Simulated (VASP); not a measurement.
# Ti9Si in VASP: a series of runs

Runs on Ti9Si. Level: PBE+D3(BJ). Tasks: single point.

Program: VASP 6.6.1. These are calculated values, not measurements. Logs are shortened: lines on timing, memory, paths and dates and some standing lists are left out, and cuts for length are marked.

### Step 1. The cell of the first run

The cell holds a slab with vacuum, 10 atoms: a = 4.495 Å, b = 5.288 Å, c = 22.413 Å, α = 90.00°, β = 90.00°, γ = 115.15°.

### Step 2. Single point, PBE+D3(BJ)

INCAR reads:

```
PREC = Accurate
ENCUT = 520
EDIFF = 1E-6
ISMEAR = 0
SIGMA = 0.1
LREAL = F
LASPH = T
NELM = 60
ALGO = Normal
ISIF = 2
LWAVE = F
LCHARG = F
LDIPOL = T
IDIPOL = 3
DIPOL = 0.5 0.5 0.318
GGA = PE
IVDW = 12
NBANDS = 67
```

KPOINTS reads:

```
regular mesh
0
Gamma
  7 6 1
```

POSCAR reads:

```
Ti9Si
1.0
    4.4945043382      0.0000000000      0.0000000000
   -2.2472521691      4.7862921018      0.0000000000
    0.0000000000      0.0000000000     22.4132660637
Ti Si
9 1
Direct
    0.5255594000      0.0511188000      0.1784657349
    0.8306712800      0.6613425600      0.1953093904
    0.1357831600      0.2715663200      0.2121530459
    0.3562306800      0.7124613600      0.2795276677
    0.6645445056      0.3290253357      0.2959575213
    0.9709277949      0.9415834331      0.3131009545
    0.1918593660      0.3842771862      0.3807438705
    0.5022405383      0.0046866772      0.3942145273
    0.8055868414      0.6113259178      0.4155247181
    0.8055868414      1.1113259178      0.5136808723
```

Potentials or basis: VASP PAW PBE potentials, release 64 (Ti_sv, Si).

The run is started by

```
$ cat potpaw_PBE.64/Ti_sv/POTCAR potpaw_PBE.64/Si/POTCAR > POTCAR
$ mpirun -np 1 vasp_std > vasp.out
```

OUTCAR:

```text
PREC = Accurate
   ENCUT = 520
   EDIFF = 1E-6
   ISMEAR = 0
   LREAL = F
   LASPH = T
   NELM = 60
   ISIF = 2
   GGA = PE
   IVDW = 12
 IVDW          = 12

 ion  position               nearest neighbor table
   1  0.526  0.051  0.178-   3 2.59   3 2.59   4 2.79
   2  0.831  0.661  0.195-   5 2.76
   3  0.136  0.272  0.212-   4 2.59   1 2.59   1 2.59   6 2.76
   4  0.356  0.712  0.280-   3 2.59   6 2.61   6 2.61   7 2.76   1 2.79
   5  0.665  0.329  0.296-   8 2.69   2 2.76
   6  0.971  0.942  0.313-   7 2.61   4 2.61   4 2.61   3 2.76   9 2.79   8 2.91   8 2.91
   7  0.192  0.384  0.381-   6 2.61   9 2.61   9 2.62   4 2.76   8 2.90   8 2.91
   8  0.502  0.005  0.394-   5 2.69   7 2.90   6 2.91   7 2.91   6 2.91  10 2.95
   9  0.806  0.611  0.416-   7 2.61   7 2.62   6 2.79
  10  0.806  0.111  0.514-   8 2.95

  LATTYP: Found a base centered orthorhombic cell.
 ALAT       =     4.4945043382
 B/A-ratio  =     2.1298420211
 C/A-ratio  =     4.9868159817

  Lattice vectors:

 A1 = (   2.2472521691,  -4.7862921018,   0.0000000000)
 A2 = (   2.2472521691,   4.7862921018,   0.0000000000)
 A3 = (   0.0000000000,   0.0000000000,  22.4132660637)

Analysis of symmetry for initial positions (statically):
=====================================================================
 Subroutine PRICEL returns:
 Original cell was already a primitive cell.

 Routine SETGRP: Setting up the symmetry group for a
 base centered orthorhombic supercell.

 Subroutine GETGRP returns: Found  1 space group operations
 (whereof  1 operations were pure point group operations)
 out of a pool of  8 trial point group operations.

The static configuration has the point symmetry C_1 .

Analysis of symmetry for dynamics (positions and initial velocities):
=====================================================================
 Subroutine PRICEL returns:
 Original cell was already a primitive cell.

 Routine SETGRP: Setting up the symmetry group for a
 base centered orthorhombic supercell.

 Subroutine GETGRP returns: Found  1 space group operations
 (whereof  1 operations were pure point group operations)
 out of a pool of  8 trial point group operations.

The dynamic configuration has the point symmetry C_1 .

 Subroutine INISYM returns: Found  1 space group operations
 (whereof  1 operations are pure point group operations),
 and found     1 'primitive' translations

----------------------------------------------------------------------------------------

                                     Primitive cell

  volume of cell :     482.1544

  direct lattice vectors                    reciprocal lattice vectors
     4.494504338  0.000000000  0.000000000     0.222493945  0.104464999  0.000000000
    -2.247252169  4.786292102  0.000000000     0.000000000  0.208929998  0.000000000
     0.000000000  0.000000000 22.413266064     0.000000000  0.000000000  0.044616434

  length of vectors
     4.494504338  5.287601951 22.413266064     0.245797664  0.208929998  0.044616434

  position of ions in fractional coordinates (direct lattice)
     0.525559400  0.051118800  0.178465735
     0.830671280  0.661342560  0.195309390
     0.135783160  0.271566320  0.212153046
     0.356230680  0.712461360  0.279527668
     0.664544506  0.329025336  0.295957521
     0.970927795  0.941583433  0.313100955
     0.191859366  0.384277186  0.380743870
     0.502240538  0.004686677  0.394214527
     0.805586841  0.611325918  0.415524718
     0.805586841  0.111325918  0.513680872

  ion indices of the primitive-cell ions
   primitive index   ion index
                 1           1
                 2           2
                 3           3
                 4           4
                 5           5
                 6           6
                 7           7
                 8           8
                 9           9
                10          10

----------------------------------------------------------------------------------------

 KPOINTS: regular mesh

Automatic generation of k-mesh.
 Grid dimensions read from file:
 generate k-points for:    7    6    1

 Generating k-lattice:

  Cartesian coordinates                     Fractional coordinates (reciprocal lattice)
     0.031784849  0.014923571  0.000000000     0.142857143  0.000000000  0.000000000
     0.000000000  0.034821666  0.000000000     0.000000000  0.166666667  0.000000000
     0.000000000  0.000000000  0.044616434     0.000000000  0.000000000  1.000000000

  Length of vectors
     0.035113952  0.034821666  0.044616434

  Shift w.r.t. Gamma in fractional coordinates (k-lattice)
     0.000000000  0.000000000  0.000000000

 -----------------------------------------------------------------------------
|                                                                             |
|           W    W    AA    RRRRR   N    N  II  N    N   GGGG   !!!           |
|           W    W   A  A   R    R  NN   N  II  NN   N  G    G  !!!           |
|           W    W  A    A  R    R  N N  N  II  N N  N  G       !!!           |
|           W WW W  AAAAAA  RRRRR   N  N N  II  N  N N  G  GGG   !            |
|           WW  WW  A    A  R   R   N   NN  II  N   NN  G    G                |
|           W    W  A    A  R    R  N    N  II  N    N   GGGG   !!!           |
|                                                                             |
|     Your reciprocal lattice and k-lattice belong to different lattice       |
|     classes:                                                                |
|                                                                             |
|        The reciprocal lattice is base centered orthorhombic,                |
|        whereas your k-lattice is simple monoclinic.                         |
|                                                                             |
|     Results are often still useful ...                                      |
|                                                                             |
 -----------------------------------------------------------------------------

 WARNING: IBZKPT: internal override: KBLOWUP is changed to .FALSE.
      ... skipping the blow-up phase ...

 Subroutine IBZKPT returns following result:
 ===========================================

 Found     22 irreducible k-points:

 Following reciprocal coordinates:
            Coordinates               Weight
  0.000000  0.000000  0.000000      1.000000
  0.142857  0.000000  0.000000      2.000000
  0.285714  0.000000  0.000000      2.000000
  0.428571  0.000000  0.000000      2.000000
  0.000000  0.166667  0.000000      2.000000
  0.142857  0.166667  0.000000      2.000000
[... 14 lines left out ...]
  0.285714  0.500000  0.000000      2.000000
  0.428571  0.500000  0.000000      2.000000
   k-points           NKPTS =     22   k-points in BZ     NKDIM =     22   number of bands    NBANDS=     67
   number of dos      NEDOS =    301   number of ions     NIONS =     10
   total plane-waves  NPLWV = 241920
   dimension x,y,z NGX =    36 NGY =   40 NGZ =  168
   dimension x,y,z NGXF=    72 NGYF=   80 NGZF=  336
   ions per type =               9   1
   NGX,Y,Z   is equivalent  to a cutoff of  13.32, 12.58, 12.46 a.u.
   NGXF,Y,Z  is equivalent  to a cutoff of  26.63, 25.15, 24.92 a.u.
 SYSTEM =  unknown system
   PREC   = accura    normal or accurate (medium, high low for compatibility)
   ISTART =      0    job   : 0-new  1-cont  2-samecut
   ICHARG =      2    charge: 1-file 2-atom 10-const
   ISPIN  =      1    spin polarized calculation?
   LNONCOLLINEAR =      F non collinear calculations
   LSORBIT =      F    spin-orbit coupling
   LASPH  =      T    aspherical Exc in radial PAW
   ENCUT  =  520.0 eV  38.22 Ry    6.18 a.u.   8.36  9.83 41.67*2*pi/ulx,y,z
   NELM   =     60;   NELMIN=  2; NELMDL= -5     # of ELM steps
   EDIFF  = 0.1E-05   stopping-criterion for ELM
   LREAL  =      F    real-space projection
   EDIFFG = 0.1E-04   stopping-criterion for IOM
   NSW    =      0    number of steps for IOM
   IBRION =     -1    ionic relax: 0-MD 1-quasi-New 2-CG
   NFREE  =      0    steps in history (QN), initial steepest desc. (CG)
   ISIF   =      2    stress and relaxation
   ISYM   =      2    0-nonsym 1-usesym 2-fastsym
   POTIM  = 0.5000    time-step for ionic-motion
   TEBEG  =    0.0;   TEEND  =   0.0 temperature during run
   PSTRESS=    0.0 pullay stress
   NELECT =     112.0000    total number of electrons
   NUPDOWN=      -1.0000    fix difference up-down
   EMIN   =  10.00;   EMAX   =-10.00  energy-range for DOS
   EFERMI =   0.00;   METHOD = LEGACY
   ISMEAR =     0;   SIGMA  =   0.10  broadening in eV -4-tet -1-fermi 0-gaus
   EFERMI_NEDOS =   21; number of points for ismear=-14 and -15
   IALGO  =     38    algorithm
   IMIX   =      4    mixing-type and parameters
     AMIX     =   0.40;   BMIX     =  1.00
     AMIX_MAG =   1.60;   BMIX_MAG =  1.00
  volume/ion in A,a.u.               =      48.22       325.37
  Fermi-wavevector in a.u.,A,eV,Ry     =   1.006357  1.901739 13.779363  1.012755
  Thomas-Fermi vector in A             =   2.139094
   LORBIT       =      0    0 simple, 1 ext, 2 COOP (PROOUT), +10 PAW based schemes
   GGA     = PE    functional components
   LHFCALC =     F    Hartree Fock is set to
   AEXX    =    0.0000 exact exchange contribution
   IVDW    =    12    specifies the selected vdW correction
   LEPSILON=     F    determine dielectric tensor
   LRPA    =     F    only Hartree local field effects (RPA)
 non-spin polarized calculation
 Gauss-broadening in eV      SIGMA  =   0.10
  energy-cutoff  :      520.00
  volume of cell :      482.15
 maximum number of plane-waves:     13031
 NGX is ok and might be reduce to    36

 dipolmoment           0.000000      0.000000     -0.006731 electrons x Angstroem

 number of electron     112.0000010 magnetization

 dipolmoment           0.000000      0.000000      0.100917 electrons x Angstroem

 Free energy of the ion-electron system (eV)
  ---------------------------------------------------
  ext. energy  EPLUGINS =         0.00000000
  ---------------------------------------------------
  free energy    TOTEN  =       -69.44593517 eV

  energy without entropy =      -69.36915285  energy(sigma->0) =      -69.40754401

 E-fermi :   0.1753     XC(G=0):  -5.1271

 val. band max:        0.1738204481   @ k =   0.1429   0.1667   0.0000
 cond. band min:       0.1787820553   @ k =   0.4286   0.5000   0.0000
 fundamental gap:      0.0049616073
 Fermi energy:         0.1753178794

 k-point     1 :       0.0000    0.0000    0.0000
  band No.  band energies     occupation
      1     -56.7034      2.00000
      2     -56.6792      2.00000
      3     -56.6061      2.00000
      4     -56.5734      2.00000
      5     -56.4531      2.00000
      6     -56.3498      2.00000
[... 59 lines left out ...]
     66       1.3068      0.00000
     67       1.4252      0.00000

 k-point     2 :       0.1429    0.0000    0.0000
  band No.  band energies     occupation
      1     -56.7006      2.00000
      2     -56.6751      2.00000
      3     -56.6059      2.00000
      4     -56.5742      2.00000
      5     -56.4510      2.00000
      6     -56.3510      2.00000
[... 59 lines left out ...]
     66       1.3171      0.00000
     67       1.4384      0.00000

 k-point     3 :       0.2857    0.0000    0.0000
  band No.  band energies     occupation
      1     -56.6945      2.00000
      2     -56.6656      2.00000
      3     -56.6048      2.00000
      4     -56.5761      2.00000
      5     -56.4461      2.00000
      6     -56.3547      2.00000
[... 1319 lines left out ...]
     66       1.2645      0.00000
     67       1.3881      0.00000

 k-point    22 :       0.4286    0.5000    0.0000
  band No.  band energies     occupation
      1     -56.6895      2.00000
      2     -56.6571      2.00000
      3     -56.6039      2.00000
      4     -56.5777      2.00000
      5     -56.4419      2.00000
      6     -56.3583      2.00000
[... 59 lines left out ...]
     66       1.2070      0.00000
     67       1.2444      0.00000

------------------------ aborting loop because EDIFF is reached ----------------------------------------

 vacuum level on the upper side and lower side of the slab       (xc-potential included)         0.187        -0.637

 Edisp (eV)   -4.23186

 E8    (eV) :    -2.0714

  FORCE on cell =-STRESS in cart. coord.  units (eV):
  Direction    XX          YY          ZZ          XY          YZ          ZX
  --------------------------------------------------------------------------------------
  -------------------------------------------------------------------------------------
  Total      -7.59153    -7.87564    -5.96675     0.06793     0.92284    -0.28358
  in kB     -25.22632   -26.17041   -19.82723     0.22574     3.06654    -0.94234
  external pressure =      -23.74 kB  Pullay stress =        0.00 kB

 VOLUME and BASIS-vectors are now :
 -----------------------------------------------------------------------------
  energy-cutoff  :      520.00
  volume of cell :      482.15
      direct lattice vectors                 reciprocal lattice vectors
     4.494504338  0.000000000  0.000000000     0.222493945  0.104464999  0.000000000
    -2.247252169  4.786292102  0.000000000     0.000000000  0.208929998  0.000000000
     0.000000000  0.000000000 22.413266064     0.000000000  0.000000000  0.044616434

 POSITION                                       TOTAL-FORCE (eV/Angst)
 -----------------------------------------------------------------------------------
      2.24725      0.24467      4.00000         0.002793     -0.018519     -0.081069
      2.24725      3.16538      4.37752         0.000367     -0.257756      0.381993
      0.00000      1.29980      4.75504        -0.032320      0.087479     -0.141114
      0.00000      3.41005      6.26513         0.018508      0.219838     -0.154004
      2.24740      1.57481      6.63337         0.058195      0.093451     -0.096374
      2.24786      4.50669      7.01761        -0.016718     -0.185704     -0.154973
     -0.00125      1.83926      8.53371        -0.248717     -0.258339      0.738648
      2.24679      0.02243      8.83564         0.335466     -0.088067      1.155026
      2.24691      2.92598      9.31327         0.008018      0.316129      0.635279
      3.37054      0.53284     11.51327        -0.125591      0.091487     -2.283412
 -----------------------------------------------------------------------------------
    total drift:                                0.001339      0.000114     -0.000038

  FREE ENERGIE OF THE ION-ELECTRON SYSTEM (eV)
  ---------------------------------------------------
  free  energy   TOTEN  =       -73.6777959070 eV

  energy  without entropy=      -73.6010135853  energy(sigma->0) =      -73.63940475

 vacuum level on the upper side and lower side of the slab         4.862         4.018
```

It took 31 min on 1 thread of Intel Xeon 6975P-C (Granite Rapids), shared host; peak memory 0.83 GiB.

What came out:

- Free energy: -73.6778 eV
- Largest force: 2.289 eV/Å
- Band gap on the k mesh: zero (bands 56 and 57 overlap by 0.11 eV)
- Dispersion energy per atom: -0.423 eV

Forces in eV/Å, atoms in the order of the input:
```
Ti   0.003 -0.019 -0.081
Ti   0.000 -0.258  0.382
Ti  -0.032  0.087 -0.141
Ti   0.019  0.220 -0.154
Ti   0.058  0.093 -0.096
Ti  -0.017 -0.186 -0.155
Ti  -0.249 -0.258  0.739
Ti   0.335 -0.088  1.155
Ti   0.008  0.316  0.635
Si  -0.126  0.091 -2.283
```

(Part 1 of 2 ends here.)
